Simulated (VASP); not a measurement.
# MgS (I4/mmm) in VASP: a series of runs

The runs below take MgS through single point, with PBE.

All numbers are computed with VASP 6.6.1; they aren't measurements. Logs are shortened: lines on timing, memory, paths and dates and some standing lists are left out, and cuts for length are marked.

### Step 1. The cell of the first run

The structure is tetragonal, space group I4/mmm (No. 139). The conventional cell has a = 3.624 Å, b = 3.624 Å, c = 5.281 Å, α = 90.00°, β = 90.00°, γ = 90.00°. Within 3.4 Å of Mg (site symmetry 4/mmm) lie 6 S at 2.56 to 2.64 Å. S (site symmetry 4/mmm) has 6 Mg at 2.56 to 2.64 Å within 3.4 Å.

### Step 2. Single point, PBE (strain -0.015 along x and y, +0.015 along z)

File INCAR:

```
SYSTEM = MgS
ALGO = Normal ; EDIFF = 1E-6
ENCUT = 600 ; GGA = PE
GGA_COMPAT = .False. ; ISIF = 2
ISMEAR = 0 ; LASPH = .True.
LCHARG = .True. ; LELF = .True.
LREAL = .False. ; LVHAR = .True.
LWAVE = .False. ; NBANDS = 11
NELM = 120 ; PREC = Accurate
SIGMA = 0.05
```

File KPOINTS:

```
k-points
0
Gamma
  8 8 8
  0 0 0
```

File POSCAR:

```
MgS
1.0
    0.0000000000      2.5626252500      2.6406747500
    2.5626252500      0.0000000000      2.6406747500
    2.5626252500      2.5626252500      0.0000000000
Mg S
1 1
Direct
    0.0000000000      0.0000000000      0.0000000000
    0.5000000000      0.5000000000      0.5000000000
```

Potentials or basis: VASP PAW PBE potentials, release 64 (Mg, S).

Command:

```sh
> cat potpaw_PBE.64/Mg/POTCAR potpaw_PBE.64/S/POTCAR > POTCAR
> mpirun -np 1 vasp_std > vasp.out
```

OUTCAR:

```text
SYSTEM = MgS
   EDIFF = 1E-6
   ENCUT = 600
   GGA = PE
   ISIF = 2
   ISMEAR = 0
   LASPH = .True.
   LREAL = .False.
   NELM = 120
   PREC = Accurate

 ion  position               nearest neighbor table
   1  0.000  0.000  0.000-   2 2.56   2 2.56   2 2.56   2 2.56   2 2.64   2 2.64
   2  0.500  0.500  0.500-   1 2.56   1 2.56   1 2.56   1 2.56   1 2.64   1 2.64

  LATTYP: Found a body centered tetragonal cell.
 ALAT       =     3.6240993838
 C/A-ratio  =     1.4572860567

  Lattice vectors:

 A1 = (  -2.5626252500,   0.0000000000,   2.6406747500)
 A2 = (   2.5626252500,   0.0000000000,   2.6406747500)
 A3 = (   0.0000000000,   2.5626252500,  -2.6406747500)

Analysis of symmetry for initial positions (statically):
=====================================================================
 Subroutine PRICEL returns:
 Original cell was already a primitive cell.

 Routine SETGRP: Setting up the symmetry group for a
 body centered tetragonal supercell.

 Subroutine GETGRP returns: Found 16 space group operations
 (whereof 16 operations were pure point group operations)
 out of a pool of 16 trial point group operations.

The static configuration has the point symmetry D_4h.

Analysis of symmetry for dynamics (positions and initial velocities):
=====================================================================
 Subroutine PRICEL returns:
 Original cell was already a primitive cell.

 Routine SETGRP: Setting up the symmetry group for a
 body centered tetragonal supercell.

 Subroutine GETGRP returns: Found 16 space group operations
 (whereof 16 operations were pure point group operations)
 out of a pool of 16 trial point group operations.

The dynamic configuration has the point symmetry D_4h.

 Subroutine INISYM returns: Found 16 space group operations
 (whereof 16 operations are pure point group operations),
 and found     1 'primitive' translations

----------------------------------------------------------------------------------------

                                     Primitive cell

  volume of cell :      34.6829

  direct lattice vectors                    reciprocal lattice vectors
     0.000000000  2.562625250  2.640674750    -0.195112415  0.195112415  0.189345545
     2.562625250  0.000000000  2.640674750     0.195112415 -0.195112415  0.189345545
     2.562625250  2.562625250  0.000000000     0.195112415  0.195112415 -0.189345545

  length of vectors
     3.679702611  3.679702611  3.624099384     0.334648239  0.334648239  0.334648239

  position of ions in fractional coordinates (direct lattice)
     0.000000000  0.000000000  0.000000000
     0.500000000  0.500000000  0.500000000

  ion indices of the primitive-cell ions
   primitive index   ion index
                 1           1
                 2           2

----------------------------------------------------------------------------------------

 KPOINTS: k-points

Automatic generation of k-mesh.
 Grid dimensions read from file:
 generate k-points for:    8    8    8

 Generating k-lattice:

  Cartesian coordinates                     Fractional coordinates (reciprocal lattice)
    -0.024389052  0.024389052  0.023668193     0.125000000  0.000000000  0.000000000
     0.024389052 -0.024389052  0.023668193     0.000000000  0.125000000  0.000000000
     0.024389052  0.024389052 -0.023668193     0.000000000  0.000000000  0.125000000

  Length of vectors
     0.041831030  0.041831030  0.041831030

  Shift w.r.t. Gamma in fractional coordinates (k-lattice)
     0.000000000  0.000000000  0.000000000

 Subroutine IBZKPT returns following result:
 ===========================================

 Found     59 irreducible k-points:

 Following reciprocal coordinates:
            Coordinates               Weight
  0.000000  0.000000  0.000000      1.000000
  0.125000  0.000000  0.000000      8.000000
  0.250000  0.000000  0.000000      8.000000
  0.375000  0.000000  0.000000      8.000000
  0.500000  0.000000  0.000000      4.000000
  0.125000  0.125000  0.000000      2.000000
[... 16 lines left out ...]
  0.250000  0.000000  0.125000     16.000000
  0.375000  0.000000  0.125000     16.000000
 [... further k-points ...]
   k-points           NKPTS =     59   k-points in BZ     NKDIM =     59   number of bands    NBANDS=     11
   number of dos      NEDOS =    301   number of ions     NIONS =      2
   total plane-waves  NPLWV =  27000
   dimension x,y,z NGX =    30 NGY =   30 NGZ =   30
   dimension x,y,z NGXF=    60 NGYF=   60 NGZF=   60
   ions per type =               1   1
   NGX,Y,Z   is equivalent  to a cutoff of  13.55, 13.55, 13.76 a.u.
   NGXF,Y,Z  is equivalent  to a cutoff of  27.11, 27.11, 27.52 a.u.
 SYSTEM =  MgS
   PREC   = accura    normal or accurate (medium, high low for compatibility)
   ISTART =      0    job   : 0-new  1-cont  2-samecut
   ICHARG =      2    charge: 1-file 2-atom 10-const
   ISPIN  =      1    spin polarized calculation?
   LNONCOLLINEAR =      F non collinear calculations
   LSORBIT =      F    spin-orbit coupling
   LASPH  =      T    aspherical Exc in radial PAW
   ENCUT  =  600.0 eV  44.10 Ry    6.64 a.u.   7.35  7.35  7.24*2*pi/ulx,y,z
   NELM   =    120;   NELMIN=  2; NELMDL= -5     # of ELM steps
   EDIFF  = 0.1E-05   stopping-criterion for ELM
   LREAL  =      F    real-space projection
   EDIFFG = 0.1E-04   stopping-criterion for IOM
   NSW    =      0    number of steps for IOM
   IBRION =     -1    ionic relax: 0-MD 1-quasi-New 2-CG
   NFREE  =      0    steps in history (QN), initial steepest desc. (CG)
   ISIF   =      2    stress and relaxation
   ISYM   =      2    0-nonsym 1-usesym 2-fastsym
   POTIM  = 0.5000    time-step for ionic-motion
   TEBEG  =    0.0;   TEEND  =   0.0 temperature during run
   PSTRESS=    0.0 pullay stress
   NELECT =       8.0000    total number of electrons
   NUPDOWN=      -1.0000    fix difference up-down
   EMIN   =  10.00;   EMAX   =-10.00  energy-range for DOS
   EFERMI =   0.00;   METHOD = LEGACY
   ISMEAR =     0;   SIGMA  =   0.05  broadening in eV -4-tet -1-fermi 0-gaus
   EFERMI_NEDOS =   21; number of points for ismear=-14 and -15
   IALGO  =     38    algorithm
   IMIX   =      4    mixing-type and parameters
     AMIX     =   0.40;   BMIX     =  1.00
     AMIX_MAG =   1.60;   BMIX_MAG =  1.00
  volume/ion in A,a.u.               =      17.34       117.03
  Fermi-wavevector in a.u.,A,eV,Ry     =   1.003999  1.897282 13.714853  1.008013
  Thomas-Fermi vector in A             =   2.136586
   LORBIT       =      0    0 simple, 1 ext, 2 COOP (PROOUT), +10 PAW based schemes
   GGA     = PE    functional components
   LHFCALC =     F    Hartree Fock is set to
   AEXX    =    0.0000 exact exchange contribution
   IVDW    =     0    specifies the selected vdW correction
   LEPSILON=     F    determine dielectric tensor
   LRPA    =     F    only Hartree local field effects (RPA)
 non-spin polarized calculation
 Gauss-broadening in eV      SIGMA  =   0.05
  energy-cutoff  :      600.00
  volume of cell :       34.68
 maximum number of plane-waves:      1179
 NGX is ok and might be reduce to    30

 number of electron       8.0000000 magnetization

 Free energy of the ion-electron system (eV)
  ---------------------------------------------------
  ext. energy  EPLUGINS =         0.00000000
  ---------------------------------------------------
  free energy    TOTEN  =        -8.48995967 eV

  energy without entropy =       -8.48995967  energy(sigma->0) =       -8.48995967

 E-fermi :   4.1755     XC(G=0):  -9.7504

 val. band max:        3.9413536324   @ k =   0.0000   0.0000   0.0000
 cond. band min:       6.6242929418   @ k =   0.5000   0.0000   0.5000
 fundamental gap:      2.6829393094
 Fermi energy:         4.1754799536

 k-point     1 :       0.0000    0.0000    0.0000
  band No.  band energies     occupation
      1      -8.8948      2.00000
      2       3.8196      2.00000
      3       3.8196      2.00000
      4       3.9414      2.00000
      5       7.6939      0.00000
      6      11.6022      0.00000
      7      11.9171      0.00000
      8      11.9171      0.00000
      9      14.0147      0.00000
     10      14.4356      0.00000
     11      16.4451      0.00000

 k-point     2 :       0.1250    0.0000    0.0000
  band No.  band energies     occupation
      1      -8.7400      2.00000
      2       2.7991      2.00000
      3       3.7308      2.00000
      4       3.7847      2.00000
      5       8.4876      0.00000
      6      11.4941      0.00000
      7      11.9474      0.00000
      8      12.1869      0.00000
      9      13.4511      0.00000
     10      13.7631      0.00000
     11      16.6486      0.00000

 k-point     3 :       0.2500    0.0000    0.0000
  band No.  band energies     occupation
      1      -8.3204      2.00000
      2       1.0149      2.00000
      3       3.5219      2.00000
      4       3.5364      2.00000
      5       8.8760      0.00000
      6      11.5199      0.00000
      7      11.8826      0.00000
      8      12.2536      0.00000
      9      14.1652      0.00000
     10      14.2054      0.00000
     11      15.8786      0.00000
[... 267 lines left out ...]
 k-point    23 :       0.2500    0.0000    0.1250
  band No.  band energies     occupation
      1      -8.3496      2.00000
      2       1.4835      2.00000
      3       3.2009      2.00000
      4       3.3266      2.00000
      5       9.4315      0.00000
      6      10.7012      0.00000
      7      11.4350      0.00000
      8      12.5947      0.00000
      9      13.6795      0.00000
     10      14.9158      0.00000
     11      17.2758      0.00000

 k-point    24 :       0.3750    0.0000    0.1250
  band No.  band energies     occupation
      1      -7.8589      2.00000
      2       0.0282      2.00000
      3       2.9480      2.00000
      4       3.0328      2.00000
      5       9.1453      0.00000
      6      10.6115      0.00000
      7      11.8705      0.00000
      8      12.2140      0.00000
      9      15.3356      0.00000
     10      16.7735      0.00000
     11      16.9791      0.00000

 [... further k-points ...]

------------------------ aborting loop because EDIFF is reached ----------------------------------------

  FORCE on cell =-STRESS in cart. coord.  units (eV):
  Direction    XX          YY          ZZ          XY          YZ          ZX
  --------------------------------------------------------------------------------------
  -------------------------------------------------------------------------------------
  Total        0.7303284      0.7303284      0.0160412      0.0000000      0.0000000     -0.0000000
  in kB       33.7375593     33.7375593      0.7410227      0.0000000      0.0000000     -0.0000000
  external PRESSURE =      22.7387138 kB  Pullay stress =       0.0000000 kB

 VOLUME and BASIS-vectors are now :
 -----------------------------------------------------------------------------
  energy-cutoff  :      600.00
  volume of cell :       34.68
      direct lattice vectors                 reciprocal lattice vectors
     0.000000000  2.562625250  2.640674750    -0.195112415  0.195112415  0.189345545
     2.562625250  0.000000000  2.640674750     0.195112415 -0.195112415  0.189345545
     2.562625250  2.562625250  0.000000000     0.195112415  0.195112415 -0.189345545

 POSITION                                       TOTAL-FORCE (eV/Angst)
 -----------------------------------------------------------------------------------
      0.00000      0.00000      0.00000         0.000000      0.000000      0.000000
      2.56263      2.56263      2.64067         0.000000      0.000000      0.000000
 -----------------------------------------------------------------------------------
    total drift:                               -0.000000     -0.000000      0.000000

  FREE ENERGIE OF THE ION-ELECTRON SYSTEM (eV)
  ---------------------------------------------------
  free  energy   TOTEN  =        -8.4899596684 eV

  energy  without entropy=       -8.4899596684  energy(sigma->0) =       -8.48995967
```

Run time: 21 s. Hardware: 1 thread of Intel Xeon Platinum 8375C at 2.90GHz (Ice Lake), shared host; peak memory 0.18 GiB.

Results:

```
Free energy            : -8.4900 eV
Pressure               : 2.3 GPa
Band gap on the k mesh : 2.68 eV (least direct gap 3.75 eV)
```

Stress tensor (GPa, compression positive):
```
3.37 0.00 0.00
0.00 3.37 0.00
0.00 0.00 0.07
```

Levels at points of the mesh, in eV from the valence-band top:
```csv
k point,band 2,band 3,band 4,band 5,band 6,band 7
"(0.00, 0.00, 0.00)",-0.12,-0.12,0.00,3.75,7.66,7.98
"(0.50, 0.00, 0.00)",-4.99,-0.73,-0.64,4.48,6.71,7.01
"(0.50, 0.50, 0.00)",-4.37,-1.71,-1.71,2.85,4.34,11.86
"(0.50, 0.00, 0.50)",-4.34,-1.97,-1.71,2.68,4.24,12.18
```

Caveat: the cell differs from its parent crystal (strain -0.015 along x and y, +0.015 along z). A k mesh can miss the band edges.

### Step 3. Single point, PBE (strain +0.000 along x and y, +0.030 along z)

File INCAR:

```
  PREC = Accurate
  ENCUT = 600
  EDIFF = 1E-6
  ISMEAR = 0
  SIGMA = 0.05
  LREAL = F
  LASPH = T
  NELM = 120
  ALGO = Normal
  ISIF = 2
  LWAVE = F
  LCHARG = T
  GGA = PE
  LELF = T
  LVHAR = T
  NBANDS = 11
  GGA_COMPAT = F
```

File KPOINTS:

```
regular mesh
0
Gamma
  8 8 8
```

File POSCAR:

```
MgS
1.0
    0.0000000000      2.6016500000      2.6796995000
    2.6016500000      0.0000000000      2.6796995000
    2.6016500000      2.6016500000      0.0000000000
Mg S
1 1
Direct
    0.0000000000      0.0000000000      0.0000000000
    0.5000000000      0.5000000000      0.5000000000
```

Potentials or basis: VASP PAW PBE potentials, release 64 (Mg, S).

Command:

```sh
> cat potpaw_PBE.64/Mg/POTCAR potpaw_PBE.64/S/POTCAR > POTCAR
> mpirun -np 1 vasp_std > vasp.out
```

It took 21 s on 1 thread of Intel Xeon Platinum 8375C at 2.90GHz (Ice Lake), shared host; peak memory 0.18 GiB.

It converged, with:

- Free energy: -8.4951 eV
- Pressure: -1.2 GPa
- Band gap on the k mesh: 2.59 eV (least direct gap 3.40 eV)

Stress tensor (GPa, compression positive):
```
-0.33  0.00  0.00
 0.00 -0.33  0.00
 0.00  0.00 -2.84
```

Levels at points of the mesh, in eV from the valence-band top:
| k point | band 2 | band 3 | band 4 | band 5 | band 6 | band 7 |
| --- | --- | --- | --- | --- | --- | --- |
| (0.00, 0.00, 0.00) | -0.12 | -0.12 | 0.00 | 3.40 | 7.70 | 8.00 |
| (0.50, 0.00, 0.00) | -4.76 | -0.68 | -0.60 | 4.42 | 6.66 | 6.95 |
| (0.50, 0.50, 0.00) | -4.13 | -1.61 | -1.61 | 2.74 | 4.47 | 11.42 |
| (0.50, 0.00, 0.50) | -4.11 | -1.86 | -1.61 | 2.59 | 4.38 | 11.74 |

Caveat: the cell differs from its parent crystal (strain +0.000 along x and y, +0.030 along z).
